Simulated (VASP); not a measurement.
# Ta (Fm-3m) in VASP: notebook

The runs below take Ta through single point, with LDA.

Program: VASP 6.6.1. These are calculated values, not measurements. Logs are shortened: lines on timing, memory, paths and dates and some standing lists are left out, and cuts for length are marked.

## 1. The cell of the first run

It takes space group Fm-3m (No. 225, cubic). The conventional cell has a = 4.143 Å, b = 4.143 Å, c = 4.143 Å, α = 90.00°, β = 90.00°, γ = 90.00°. Within 3.9 Å of Ta (site symmetry m-3m) lie 12 Ta at 2.93 Å.

This isn't the form of Ta at room conditions, which is bcc.

## 2. Single point, LDA (17.78 Å³/atom)

The input, INCAR:

```
PREC = Accurate
ENCUT = 500
EDIFF = 1E-6
ISMEAR = -1
SIGMA = 0.1
LREAL = False
LASPH = True
NELM = 120
ALGO = Normal
ISIF = 2
LWAVE = False
LCHARG = False
GGA = CA
NBANDS = 12
GGA_COMPAT = False
```

The input, KPOINTS:

```
regular mesh
0
Gamma
  16 16 16
```

The input, POSCAR:

```
Ta
1.0
    0.0000000000      2.0713815501      2.0713815501
    2.0713815501      0.0000000000      2.0713815501
    2.0713815501      2.0713815501      0.0000000000
Ta
1
Direct
    0.0000000000      0.0000000000      0.0000000000
```

Potentials or basis: VASP PAW LDA potentials, release 64 (Ta_pv).

Launch:

```sh
> cat potpaw_LDA.64/Ta_pv/POTCAR > POTCAR
> mpirun -np 1 vasp_std > vasp.out
```

OUTCAR:

```text
PREC = Accurate
   ENCUT = 500
   EDIFF = 1E-6
   ISMEAR = -1
   LREAL = False
   LASPH = True
   NELM = 120
   ISIF = 2
   GGA = CA

 ion  position               nearest neighbor table
   1  0.000  0.000  0.000-

  LATTYP: Found a face centered cubic cell.
 ALAT       =     4.1427631002

  Lattice vectors:

 A1 = (   0.0000000000,   2.0713815501,   2.0713815501)
 A2 = (   2.0713815501,   0.0000000000,   2.0713815501)
 A3 = (   2.0713815501,   2.0713815501,   0.0000000000)

Analysis of symmetry for initial positions (statically):
=====================================================================
 Subroutine PRICEL returns:
 Original cell was already a primitive cell.

 Routine SETGRP: Setting up the symmetry group for a
 face centered cubic supercell.

 Subroutine GETGRP returns: Found 48 space group operations
 (whereof 48 operations were pure point group operations)
 out of a pool of 48 trial point group operations.

The static configuration has the point symmetry O_h .

Analysis of symmetry for dynamics (positions and initial velocities):
=====================================================================
 Subroutine PRICEL returns:
 Original cell was already a primitive cell.

 Routine SETGRP: Setting up the symmetry group for a
 face centered cubic supercell.

 Subroutine GETGRP returns: Found 48 space group operations
 (whereof 48 operations were pure point group operations)
 out of a pool of 48 trial point group operations.

The dynamic configuration has the point symmetry O_h .

 Subroutine INISYM returns: Found 48 space group operations
 (whereof 48 operations are pure point group operations),
 and found     1 'primitive' translations

----------------------------------------------------------------------------------------

                                     Primitive cell

  volume of cell :      17.7750

  direct lattice vectors                    reciprocal lattice vectors
     0.000000000  2.071381550  2.071381550    -0.241384790  0.241384790  0.241384790
     2.071381550  0.000000000  2.071381550     0.241384790 -0.241384790  0.241384790
     2.071381550  2.071381550  0.000000000     0.241384790  0.241384790 -0.241384790

  length of vectors
     2.929375881  2.929375881  2.929375881     0.418090720  0.418090720  0.418090720

  position of ions in fractional coordinates (direct lattice)
     0.000000000  0.000000000  0.000000000

  ion indices of the primitive-cell ions
   primitive index   ion index
                 1           1

----------------------------------------------------------------------------------------

 KPOINTS: regular mesh

Automatic generation of k-mesh.
 Grid dimensions read from file:
 generate k-points for:   16   16   16

 Generating k-lattice:

  Cartesian coordinates                     Fractional coordinates (reciprocal lattice)
    -0.015086549  0.015086549  0.015086549     0.062500000  0.000000000  0.000000000
     0.015086549 -0.015086549  0.015086549     0.000000000  0.062500000  0.000000000
     0.015086549  0.015086549 -0.015086549     0.000000000  0.000000000  0.062500000

  Length of vectors
     0.026130670  0.026130670  0.026130670

  Shift w.r.t. Gamma in fractional coordinates (k-lattice)
     0.000000000  0.000000000  0.000000000

 Subroutine IBZKPT returns following result:
 ===========================================

 Found    145 irreducible k-points:

 Following reciprocal coordinates:
            Coordinates               Weight
  0.000000  0.000000  0.000000      1.000000
  0.062500  0.000000  0.000000      8.000000
  0.125000  0.000000  0.000000      8.000000
  0.187500  0.000000  0.000000      8.000000
  0.250000  0.000000  0.000000      8.000000
  0.312500  0.000000  0.000000      8.000000
[... 16 lines left out ...]
 -0.125000  0.062500  0.000000     24.000000
 -0.062500  0.062500  0.000000     12.000000
 [... further k-points ...]
   k-points           NKPTS =    145   k-points in BZ     NKDIM =    145   number of bands    NBANDS=     12
   number of dos      NEDOS =    301   number of ions     NIONS =      1
   total plane-waves  NPLWV =  13824
   dimension x,y,z NGX =    24 NGY =   24 NGZ =   24
   dimension x,y,z NGXF=    48 NGYF=   48 NGZF=   48
   ions per type =               1
   NGX,Y,Z   is equivalent  to a cutoff of  13.62, 13.62, 13.62 a.u.
   NGXF,Y,Z  is equivalent  to a cutoff of  27.24, 27.24, 27.24 a.u.
 SYSTEM =  unknown system
   PREC   = accura    normal or accurate (medium, high low for compatibility)
   ISTART =      0    job   : 0-new  1-cont  2-samecut
   ICHARG =      2    charge: 1-file 2-atom 10-const
   ISPIN  =      1    spin polarized calculation?
   LNONCOLLINEAR =      F non collinear calculations
   LSORBIT =      F    spin-orbit coupling
   LASPH  =      T    aspherical Exc in radial PAW
   ENCUT  =  500.0 eV  36.75 Ry    6.06 a.u.   5.34  5.34  5.34*2*pi/ulx,y,z
   NELM   =    120;   NELMIN=  2; NELMDL= -5     # of ELM steps
   EDIFF  = 0.1E-05   stopping-criterion for ELM
   LREAL  =      F    real-space projection
   EDIFFG = 0.1E-04   stopping-criterion for IOM
   NSW    =      0    number of steps for IOM
   IBRION =     -1    ionic relax: 0-MD 1-quasi-New 2-CG
   NFREE  =      0    steps in history (QN), initial steepest desc. (CG)
   ISIF   =      2    stress and relaxation
   ISYM   =      2    0-nonsym 1-usesym 2-fastsym
   POTIM  = 0.5000    time-step for ionic-motion
   TEBEG  =    0.0;   TEEND  =   0.0 temperature during run
   PSTRESS=    0.0 pullay stress
   NELECT =      11.0000    total number of electrons
   NUPDOWN=      -1.0000    fix difference up-down
   EMIN   =  10.00;   EMAX   =-10.00  energy-range for DOS
   EFERMI =   0.00;   METHOD = LEGACY
   ISMEAR =    -1;   SIGMA  =   0.10  broadening in eV -4-tet -1-fermi 0-gaus
   EFERMI_NEDOS =   21; number of points for ismear=-14 and -15
   IALGO  =     38    algorithm
   IMIX   =      4    mixing-type and parameters
     AMIX     =   0.40;   BMIX     =  1.00
     AMIX_MAG =   1.60;   BMIX_MAG =  1.00
  volume/ion in A,a.u.               =      17.78       119.95
  Fermi-wavevector in a.u.,A,eV,Ry     =   1.395090  2.636338 26.480702  1.946277
  Thomas-Fermi vector in A             =   2.518576
   LORBIT       =      0    0 simple, 1 ext, 2 COOP (PROOUT), +10 PAW based schemes
   GGA     = CA    functional components
   LHFCALC =     F    Hartree Fock is set to
   AEXX    =    0.0000 exact exchange contribution
   IVDW    =     0    specifies the selected vdW correction
   LEPSILON=     F    determine dielectric tensor
   LRPA    =     F    only Hartree local field effects (RPA)
 non-spin polarized calculation
  energy-cutoff  :      500.00
  volume of cell :       17.78
 maximum number of plane-waves:       464
 NGX is ok and might be reduce to    24

 number of electron      11.0000000 magnetization

 Free energy of the ion-electron system (eV)
  ---------------------------------------------------
  ext. energy  EPLUGINS =         0.00000000
  ---------------------------------------------------
  free energy    TOTEN  =       -12.55658248 eV

  energy without entropy =      -12.51569069  energy(sigma->0) =      -12.53613659

 E-fermi :   5.8993     XC(G=0): -12.8656

 val. band max:        5.8883801249   @ k =  -0.0625   0.0625   0.0000
 cond. band min:       5.9120099605   @ k =   0.3750   0.2500   0.0000
 fundamental gap:      0.0236298355
 Fermi energy:         5.8993396453

 k-point     1 :       0.0000    0.0000    0.0000
  band No.  band energies     occupation
      1     -27.3507      2.00000
      2     -27.3507      2.00000
      3     -27.3507      2.00000
      4      -2.3838      2.00000
      5       6.2670      0.04939
      6       6.2670      0.04939
      7       6.2670      0.04939
      8       9.4558      0.00000
      9       9.4558      0.00000
     10      18.6131      0.00000
     11      19.2044      0.00000
     12      23.6703      0.00000

 k-point     2 :       0.0625    0.0000    0.0000
  band No.  band energies     occupation
      1     -27.4022      2.00000
      2     -27.3571      2.00000
      3     -27.3571      2.00000
      4      -2.2148      2.00000
      5       6.1237      0.19180
      6       6.3474      0.02241
      7       6.3474      0.02241
      8       9.3748      0.00000
      9       9.3748      0.00000
     10      18.9653      0.00000
     11      19.2043      0.00000
     12      22.8632      0.00000

 k-point     3 :       0.1250    0.0000    0.0000
  band No.  band energies     occupation
      1     -27.5468      2.00000
      2     -27.3752      2.00000
      3     -27.3752      2.00000
      4      -1.7315      2.00000
      5       5.7686      1.57412
      6       6.5469      0.00308
      7       6.5469      0.00308
      8       9.2081      0.00000
      9       9.2081      0.00000
     10      19.2035      0.00000
     11      19.8461      0.00000
     12      21.5909      0.00000
[... 286 lines left out ...]
 k-point    23 :      -0.1250    0.0625    0.0000
  band No.  band energies     occupation
      1     -27.6318      2.00000
      2     -27.4224      2.00000
      3     -27.3738      2.00000
      4      -1.3722      2.00000
      5       5.5087      1.96058
      6       6.6788      0.00082
      7       6.7045      0.00064
      8       8.7486      0.00000
      9       9.5095      0.00000
     10      19.2031      0.00000
     11      20.4098      0.00000
     12      21.3325      0.00000

 k-point    24 :      -0.0625    0.0625    0.0000
  band No.  band energies     occupation
      1     -27.4741      2.00000
      2     -27.3862      2.00000
      3     -27.3591      2.00000
      4      -1.9402      2.00000
      5       5.8884      1.05474
      6       6.4637      0.00705
      7       6.5022      0.00481
      8       9.0708      0.00000
      9       9.4517      0.00000
     10      19.2039      0.00000
     11      19.5174      0.00000
     12      22.2147      0.00000

 [... further k-points ...]

------------------------ aborting loop because EDIFF is reached ----------------------------------------

  FORCE on cell =-STRESS in cart. coord.  units (eV):
  Direction    XX          YY          ZZ          XY          YZ          ZX
  --------------------------------------------------------------------------------------
  -------------------------------------------------------------------------------------
  Total        0.0821190      0.0821190      0.0821190      0.0000000      0.0000000      0.0000000
  in kB        7.4019104      7.4019104      7.4019104      0.0000000      0.0000000      0.0000000
  external PRESSURE =       7.4019104 kB  Pullay stress =       0.0000000 kB

 VOLUME and BASIS-vectors are now :
 -----------------------------------------------------------------------------
  energy-cutoff  :      500.00
  volume of cell :       17.78
      direct lattice vectors                 reciprocal lattice vectors
     0.000000000  2.071381550  2.071381550    -0.241384790  0.241384790  0.241384790
     2.071381550  0.000000000  2.071381550     0.241384790 -0.241384790  0.241384790
     2.071381550  2.071381550  0.000000000     0.241384790  0.241384790 -0.241384790

 POSITION                                       TOTAL-FORCE (eV/Angst)
 -----------------------------------------------------------------------------------
      0.00000      0.00000      0.00000         0.000000      0.000000      0.000000
 -----------------------------------------------------------------------------------
    total drift:                               -0.000000      0.000000      0.000000

  FREE ENERGIE OF THE ION-ELECTRON SYSTEM (eV)
  ---------------------------------------------------
  free  energy   TOTEN  =       -12.5565824843 eV

  energy  without entropy=      -12.5156906925  energy(sigma->0) =      -12.53613659
```

It took 17 s on 1 thread of Intel Xeon 8481C, shared host; peak memory 0.15 GiB.

What came out:

- Free energy: -12.5566 eV
- Pressure: 0.7 GPa
- Band gap on the k mesh: zero (an odd number of electrons rules out a gap without spin polarisation)

Caveat: spin-orbit coupling is left out, which moves the levels of the heavy elements.

(Continued in part 2 of 3.)

The gap in the log of VASP goes by the Fermi energy; the results here count the filled bands.